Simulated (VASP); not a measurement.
# SbC30 (a cell with a defect) in VASP: further runs

SbC30 (a cell with a defect) is run at these levels: PBE; tasks: single point.

Program: VASP 6.6.1. These are calculated values, not measurements. Logs are shortened: lines on timing, memory, paths and dates and some standing lists are left out, and cuts for length are marked.

## Step 1: The cell of the first run

The cell holds a defect, 31 atoms: a = 6.186 Å, b = 6.186 Å, c = 6.186 Å, α = 109.47°, β = 109.47°, γ = 109.47°.

## Step 2: Single point, PBE

The input, INCAR:

```
  ALGO = Normal
  EDIFF = 1E-6
  ENCUT = 520
  GGA = PE
  GGA_COMPAT = F
  ISIF = 2
  ISMEAR = 0
  LASPH = T
  LCHARG = T
  LELF = T
  LREAL = Auto
  LVHAR = T
  LWAVE = F
  NBANDS = 84
  NELECT = 126.0
  NELM = 120
  PREC = Accurate
  SIGMA = 0.01
```

The input, KPOINTS:

```
Automatic mesh
0
Gamma
  1 1 1
  0.25 0.25 0.25
```

The input, POSCAR:

```
SbC30
1.0
   -3.5716218700      3.5716218700      3.5716218700
    3.5716218700     -3.5716218700      3.5716218700
    3.5716218700      3.5716218700     -3.5716218700
C Sb
30 1
Direct
    0.0047508668      0.0040530152      0.0047508668
    0.0047508668      0.2547508668      0.7540530152
   -0.0013023779      0.5017100229      0.5069701136
   -0.0013023779      0.7569701136      0.2517100229
    0.2549502230      0.0053479494      0.7553479494
    0.2517100229      0.2486976221      0.5069701136
    0.2517100229      0.7569701136     -0.0013023779
    0.4979347089      0.0244521173      0.4979347089
    0.5069701136      0.2486976221      0.2517100229
    0.5069701136      0.5017100229     -0.0013023779
    0.4979347089      0.7479347089      0.7744521173
    0.7553479494      0.0053479494      0.2549502230
    0.7540530152      0.2547508668      0.0047508668
    0.7553479494      0.5049502230      0.7553479494
    0.7744521173      0.7479347089      0.4979347089
    0.0039964492      0.0033046948      0.7533046948
    0.0027269480      0.2527269480      0.5031161581
   -0.0163777011      0.5101446147      0.2601446147
    0.0027269480      0.7531161581      0.0027269480
    0.2510950121      0.0093607960      0.5063414894
    0.2601446147      0.2336222989      0.2601446147
    0.2601446147      0.5101446147     -0.0163777011
    0.2510950121      0.7563414894      0.7593607960
    0.5063414894      0.0093607960      0.2510950121
    0.5031161581      0.2527269480      0.0027269480
    0.5063414894      0.5010950121      0.7593607960
    0.7533046948      0.0033046948      0.0039964492
    0.7533046948      0.2539964492      0.7533046948
    0.7593607960      0.5010950121      0.5063414894
    0.7593607960      0.7563414894      0.2510950121
    0.3790400609      0.6290400609      0.3790400609
```

Potentials or basis: VASP PAW PBE potentials, release 64 (C, Sb).

Started as:

```sh
> cat potpaw_PBE.64/C/POTCAR potpaw_PBE.64/Sb/POTCAR > POTCAR
> mpirun -np 1 vasp_std > vasp.out
```

OUTCAR:

```text
EDIFF = 1E-6
   ENCUT = 520
   GGA = PE
   ISIF = 2
   ISMEAR = 0
   LASPH = T
   LREAL = Auto
   NELECT = 126.0
   NELM = 120
   PREC = Accurate

 ion  position               nearest neighbor table
   1  0.005  0.004  0.005-  21 1.53  19 1.54  16 1.55  27 1.55
   2  0.005  0.255  0.754-  22 1.53  17 1.54  16 1.55  28 1.55
   3  0.999  0.502  0.507-  29 1.48  18 1.52  17 1.54  23 1.57  31 2.68
   4  0.999  0.757  0.252-  30 1.48  18 1.52  19 1.54  20 1.57  31 2.68
   5  0.255  0.005  0.755-  25 1.53  20 1.54  23 1.54  16 1.54
   6  0.252  0.249  0.507-  20 1.48  21 1.52  17 1.54  26 1.57  31 2.68
   7  0.252  0.757  0.999-  23 1.48  22 1.52  19 1.54  24 1.57  31 2.68
   8  0.498  0.024  0.498-  20 1.52  24 1.52  28 1.53  31 2.08
   9  0.507  0.249  0.252-  24 1.48  21 1.52  25 1.54  29 1.57  31 2.68
  10  0.507  0.502  0.999-  26 1.48  22 1.52  25 1.54  30 1.57  31 2.68
  11  0.498  0.748  0.774-  23 1.52  26 1.52  27 1.53  31 2.08
  12  0.755  0.005  0.255-  17 1.53  24 1.54  30 1.54  27 1.54
  13  0.754  0.255  0.005-  18 1.53  25 1.54  27 1.55  28 1.55
  14  0.755  0.505  0.755-  19 1.53  29 1.54  26 1.54  28 1.54
  15  0.774  0.748  0.498-  29 1.52  30 1.52  16 1.53  31 2.08
  16  0.004  0.003  0.753-  15 1.53   5 1.54   1 1.55   2 1.55
  17  0.003  0.253  0.503-  12 1.53   6 1.54   3 1.54   2 1.54
  18  0.984  0.510  0.260-   3 1.52   4 1.52  13 1.53  31 2.08
  19  0.003  0.753  0.003-  14 1.53   7 1.54   4 1.54   1 1.54
  20  0.251  0.009  0.506-   6 1.48   8 1.52   5 1.54   4 1.57  31 2.68
  21  0.260  0.234  0.260-   6 1.52   9 1.52   1 1.53  31 2.08
  22  0.260  0.510  0.984-   7 1.52  10 1.52   2 1.53  31 2.08
  23  0.251  0.756  0.759-   7 1.48  11 1.52   5 1.54   3 1.57  31 2.68
  24  0.506  0.009  0.251-   9 1.48   8 1.52  12 1.54   7 1.57  31 2.68
  25  0.503  0.253  0.003-   5 1.53   9 1.54  10 1.54  13 1.54
  26  0.506  0.501  0.759-  10 1.48  11 1.52  14 1.54   6 1.57  31 2.68
  27  0.753  0.003  0.004-  11 1.53  12 1.54   1 1.55  13 1.55
  28  0.753  0.254  0.753-   8 1.53  14 1.54  13 1.55   2 1.55
  29  0.759  0.501  0.506-   3 1.48  15 1.52  14 1.54   9 1.57  31 2.68
  30  0.759  0.756  0.251-   4 1.48  15 1.52  12 1.54  10 1.57  31 2.68
  31  0.379  0.629  0.379-   8 2.08  11 2.08  15 2.08  18 2.08  21 2.08  22 2.08  20 2.68  23 2.68
                            24 2.68  26 2.68  29 2.68  30 2.68  10 2.68   4 2.68   6 2.68   7 2.68

  LATTYP: Found a body centered cubic cell.
 ALAT       =     7.1432437400

  Lattice vectors:

 A1 = (  -3.5716218700,   3.5716218700,   3.5716218700)
 A2 = (   3.5716218700,  -3.5716218700,   3.5716218700)
 A3 = (   3.5716218700,   3.5716218700,  -3.5716218700)

Analysis of symmetry for initial positions (statically):
=====================================================================
 Subroutine PRICEL returns:
 Original cell was already a primitive cell.

 Routine SETGRP: Setting up the symmetry group for a
 body centered cubic supercell.

 Subroutine GETGRP returns: Found  6 space group operations
 (whereof  2 operations were pure point group operations)
 out of a pool of 48 trial point group operations.

The static configuration has the point symmetry C_1h.
 The point group associated with its full space group is C_3v.

Analysis of symmetry for dynamics (positions and initial velocities):
=====================================================================
 Subroutine PRICEL returns:
 Original cell was already a primitive cell.

 Routine SETGRP: Setting up the symmetry group for a
 body centered cubic supercell.

 Subroutine GETGRP returns: Found  6 space group operations
 (whereof  2 operations were pure point group operations)
 out of a pool of 48 trial point group operations.

The dynamic configuration has the point symmetry C_1h.
 The point group associated with its full space group is C_3v.

 Subroutine INISYM returns: Found  6 space group operations
 (whereof  2 operations are pure point group operations),
 and found     1 'primitive' translations

----------------------------------------------------------------------------------------

                                     Primitive cell

  volume of cell :     182.2453

  direct lattice vectors                    reciprocal lattice vectors
    -3.571621870  3.571621870  3.571621870     0.000000000  0.139992423  0.139992423
     3.571621870 -3.571621870  3.571621870     0.139992423  0.000000000  0.139992423
     3.571621870  3.571621870 -3.571621870     0.139992423  0.139992423  0.000000000

  length of vectors
     6.186230544  6.186230544  6.186230544     0.197979183  0.197979183  0.197979183

  position of ions in fractional coordinates (direct lattice)
     0.004750867  0.004053015  0.004750867
     0.004750867  0.254750867  0.754053015
     0.998697622  0.501710023  0.506970114
     0.998697622  0.756970114  0.251710023
     0.254950223  0.005347949  0.755347949
     0.251710023  0.248697622  0.506970114
[... 23 lines left out ...]
     0.759360796  0.756341489  0.251095012
     0.379040061  0.629040061  0.379040061

  ion indices of the primitive-cell ions
   primitive index   ion index
                 1           1
                 2           2
                 3           3
                 4           4
                 5           5
                 6           6
[... 23 lines left out ...]
                30          30
                31          31

----------------------------------------------------------------------------------------

 KPOINTS: Automatic mesh

Automatic generation of k-mesh.
 Grid dimensions read from file:
 generate k-points for:    1    1    1

 Generating k-lattice:

  Cartesian coordinates                     Fractional coordinates (reciprocal lattice)
     0.000000000  0.139992423  0.139992423     1.000000000  0.000000000  0.000000000
     0.139992423  0.000000000  0.139992423     0.000000000  1.000000000  0.000000000
     0.139992423  0.139992423  0.000000000     0.000000000  0.000000000  1.000000000

  Length of vectors
     0.197979183  0.197979183  0.197979183

  Shift w.r.t. Gamma in fractional coordinates (k-lattice)
     0.250000000  0.250000000  0.250000000

 Subroutine IBZKPT returns following result:
 ===========================================

 Found      1 irreducible k-points:

 Following reciprocal coordinates:
            Coordinates               Weight
  0.250000  0.250000  0.250000      2.000000
   k-points           NKPTS =      1   k-points in BZ     NKDIM =      1   number of bands    NBANDS=     84
   number of dos      NEDOS =    301   number of ions     NIONS =     31
   total plane-waves  NPLWV = 110592
   dimension x,y,z NGX =    48 NGY =   48 NGZ =   48
   dimension x,y,z NGXF=    96 NGYF=   96 NGZF=   96
   ions per type =              30   1
   NGX,Y,Z   is equivalent  to a cutoff of  12.90, 12.90, 12.90 a.u.
   NGXF,Y,Z  is equivalent  to a cutoff of  25.80, 25.80, 25.80 a.u.
 SYSTEM =  unknown system
   PREC   = accura    normal or accurate (medium, high low for compatibility)
   ISTART =      0    job   : 0-new  1-cont  2-samecut
   ICHARG =      2    charge: 1-file 2-atom 10-const
   ISPIN  =      1    spin polarized calculation?
   LNONCOLLINEAR =      F non collinear calculations
   LSORBIT =      F    spin-orbit coupling
   LASPH  =      T    aspherical Exc in radial PAW
   ENCUT  =  520.0 eV  38.22 Ry    6.18 a.u.  11.50 11.50 11.50*2*pi/ulx,y,z
   NELM   =    120;   NELMIN=  2; NELMDL= -5     # of ELM steps
   EDIFF  = 0.1E-05   stopping-criterion for ELM
   LREAL  =      T    real-space projection
   EDIFFG = 0.1E-04   stopping-criterion for IOM
   NSW    =      0    number of steps for IOM
   IBRION =     -1    ionic relax: 0-MD 1-quasi-New 2-CG
   NFREE  =      0    steps in history (QN), initial steepest desc. (CG)
   ISIF   =      2    stress and relaxation
   ISYM   =      2    0-nonsym 1-usesym 2-fastsym
   POTIM  = 0.5000    time-step for ionic-motion
   TEBEG  =    0.0;   TEEND  =   0.0 temperature during run
   PSTRESS=    0.0 pullay stress
   NELECT =     126.0000    total number of electrons
   NUPDOWN=      -1.0000    fix difference up-down
   EMIN   =  10.00;   EMAX   =-10.00  energy-range for DOS
   EFERMI =   0.00;   METHOD = LEGACY
   ISMEAR =     0;   SIGMA  =   0.01  broadening in eV -4-tet -1-fermi 0-gaus
   EFERMI_NEDOS =   21; number of points for ismear=-14 and -15
   IALGO  =     38    algorithm
   IMIX   =      4    mixing-type and parameters
     AMIX     =   0.40;   BMIX     =  1.00
     AMIX_MAG =   1.60;   BMIX_MAG =  1.00
  volume/ion in A,a.u.               =       5.88        39.67
  Fermi-wavevector in a.u.,A,eV,Ry     =   1.447592  2.735552 28.511320  2.095523
  Thomas-Fermi vector in A             =   2.565529
   LORBIT       =      0    0 simple, 1 ext, 2 COOP (PROOUT), +10 PAW based schemes
   GGA     = PE    functional components
   LHFCALC =     F    Hartree Fock is set to
   AEXX    =    0.0000 exact exchange contribution
   IVDW    =     0    specifies the selected vdW correction
   LEPSILON=     F    determine dielectric tensor
   LRPA    =     F    only Hartree local field effects (RPA)
 non-spin polarized calculation
 Gauss-broadening in eV      SIGMA  =   0.01
  energy-cutoff  :      520.00
  volume of cell :      182.25
 maximum number of plane-waves:      4904
 NGX is ok and might be reduce to    48

 number of electron     126.0000002 magnetization

 Free energy of the ion-electron system (eV)
  ---------------------------------------------------
  ext. energy  EPLUGINS =         0.00000000
  ---------------------------------------------------
  free energy    TOTEN  =      -253.38688230 eV

  energy without entropy =     -253.38688230  energy(sigma->0) =     -253.38688230

 E-fermi :  11.4790     XC(G=0): -13.3290

 val. band max:       11.4280063753   @ k =   0.2500   0.2500   0.2500
 cond. band min:      15.5409172694   @ k =   0.2500   0.2500   0.2500
 fundamental gap:      4.1129108941
 Fermi energy:        11.4789796573

 k-point     1 :       0.2500    0.2500    0.2500
  band No.  band energies     occupation
      1      -9.6236      2.00000
      2      -9.6236      2.00000
      3      -9.3813      2.00000
      4      -8.6809      2.00000
      5      -5.5540      2.00000
      6      -5.3879      2.00000
[... 67 lines left out ...]
     74      17.1874      0.00000
     75      17.1874      0.00000
 [bands above 75 left out]

------------------------ aborting loop because EDIFF is reached ----------------------------------------

  FORCE on cell =-STRESS in cart. coord.  units (eV):
  Direction    XX          YY          ZZ          XY          YZ          ZX
  --------------------------------------------------------------------------------------
  -------------------------------------------------------------------------------------
  Total       45.8635247     45.8635247     45.8635247    -15.8610203    -15.8610203    -15.8610203
  in kB      403.2009975    403.2009975    403.2009975   -139.4393309   -139.4393309   -139.4393309
  external PRESSURE =     403.2009975 kB  Pullay stress =       0.0000000 kB

 VOLUME and BASIS-vectors are now :
 -----------------------------------------------------------------------------
  energy-cutoff  :      520.00
  volume of cell :      182.25
      direct lattice vectors                 reciprocal lattice vectors
    -3.571621870  3.571621870  3.571621870     0.000000000  0.139992423  0.139992423
     3.571621870 -3.571621870  3.571621870     0.139992423  0.000000000  0.139992423
     3.571621870  3.571621870 -3.571621870     0.139992423  0.139992423  0.000000000

 POSITION                                       TOTAL-FORCE (eV/Angst)
 -----------------------------------------------------------------------------------
      0.01448      0.01946      0.01448         0.014326      0.003311      0.014326
      3.58610      1.80029     -1.76635         0.014326      0.014326      0.003311
      0.03565      3.58576      3.54818        -0.008448      0.013606      0.026211
      0.03565      1.76237      5.37157        -0.008448      0.026211      0.013606
      1.80633      3.58930     -1.76813        -0.010640     -0.000965     -0.000965
      1.79995      1.82146     -0.02344         0.013606     -0.008448      0.026211
[... 23 lines left out ...]
      0.88603      0.90760      4.51670         0.004363     -0.020589     -0.019259
      2.24669      0.46088      2.24669        -0.006152     -0.006152     -0.006152
 -----------------------------------------------------------------------------------
    total drift:                                0.071547      0.071547      0.071547

  FREE ENERGIE OF THE ION-ELECTRON SYSTEM (eV)
  ---------------------------------------------------
  free  energy   TOTEN  =      -253.3868823021 eV

  energy  without entropy=     -253.3868823021  energy(sigma->0) =     -253.38688230
```

Wall time 2 min (1 thread of Intel Xeon 8259CL, shared host); peak memory 0.33 GiB.

What came out:

```
Free energy   : -253.3869 eV
Largest force : 0.141 eV/Å
```

Forces on the atoms (eV/Å):
```
C    0.014  0.003  0.014
C    0.014  0.014  0.003
C   -0.008  0.014  0.026
C   -0.008  0.026  0.014
C   -0.011 -0.001 -0.001
C    0.014 -0.008  0.026
C    0.014  0.026 -0.008
C    0.097 -0.031  0.097
C    0.026 -0.008  0.014
C    0.026  0.014 -0.008
C    0.097  0.097 -0.031
C   -0.001 -0.001 -0.011
C    0.003  0.014  0.014
C   -0.001 -0.011 -0.001
C   -0.031  0.097  0.097
C    0.006 -0.005 -0.005
C    0.001  0.001  0.012
C    0.017 -0.098 -0.098
C    0.001  0.012  0.001
C   -0.019  0.004 -0.021
C   -0.098  0.017 -0.098
C   -0.098 -0.098  0.017
C   -0.019 -0.021  0.004
C   -0.021  0.004 -0.019
C    0.012  0.001  0.001
C   -0.021 -0.019  0.004
C   -0.005 -0.005  0.006
C   -0.005  0.006 -0.005
C    0.004 -0.019 -0.021
C    0.004 -0.021 -0.019
Sb  -0.006 -0.006 -0.006
```

Caveat: the k points lie up to 1.24 Å⁻¹ apart, too coarse for converged energies, forces and pressures; the cell carries a net charge on a neutralising background, which shifts energy and pressure; the cell is charged against a uniform background, so pressure and absolute levels hang on convention; spin-orbit coupling is left out, which moves the levels of the heavy elements.

(Continued in part 2 of 3.)
